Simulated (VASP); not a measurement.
A run of VASP 6.6.1:

Contents of INCAR:

```
  PREC = Accurate
  ENCUT = 500
  EDIFF = 1E-6
  ISMEAR = 0
  SIGMA = 0.2
  LREAL = False
  LASPH = True
  NELM = 120
  ALGO = Normal
  ISIF = 2
  LWAVE = False
  LCHARG = False
  GGA = PE
  NBANDS = 41
  GGA_COMPAT = False
```

Contents of KPOINTS:

```
Automatic mesh
0
Gamma
  6 6 4
```

File POSCAR:

```
GaSnH3
1.0
    4.1497702604      0.0000000000      0.0000000000
    0.0000000000      4.1497702604      0.0000000000
    0.0000000000      0.0000000000      8.2995405207
Ga Sn H
2 2 6
Direct
    0.0000000000      0.0000000000      0.0000000000
    0.0000000000      0.0000000000      0.5000000000
    0.5000000000      0.5000000000      0.2500000000
    0.5000000000      0.5000000000      0.7500000000
    0.0000000000      0.5000000000      0.2500000000
    0.0000000000      0.5000000000      0.7500000000
    0.5000000000      0.0000000000      0.2500000000
    0.5000000000      0.0000000000      0.7500000000
    0.5000000000      0.5000000000      0.5000000000
    0.5000000000      0.5000000000      0.0000000000
```

Potentials or basis: VASP PAW PBE potentials, release 64 (Ga_d, Sn_d, H).

Command:

```bash
$ cat potpaw_PBE.64/Ga_d/POTCAR potpaw_PBE.64/Sn_d/POTCAR potpaw_PBE.64/H/POTCAR > POTCAR
$ mpirun -np 1 vasp_std > vasp.out
```

Hardware: 1 thread of Intel(R) Xeon(R) Processor (Emerald Rapids), on a shared host.

Task: How long does it take, and how much memory?

Result: Run time: 2.4 min on 1 thread of Intel(R) Xeon(R) Processor (Emerald Rapids), on a shared host, peak memory 0.31 GiB. Counts: scf iterations 14, k points 30.
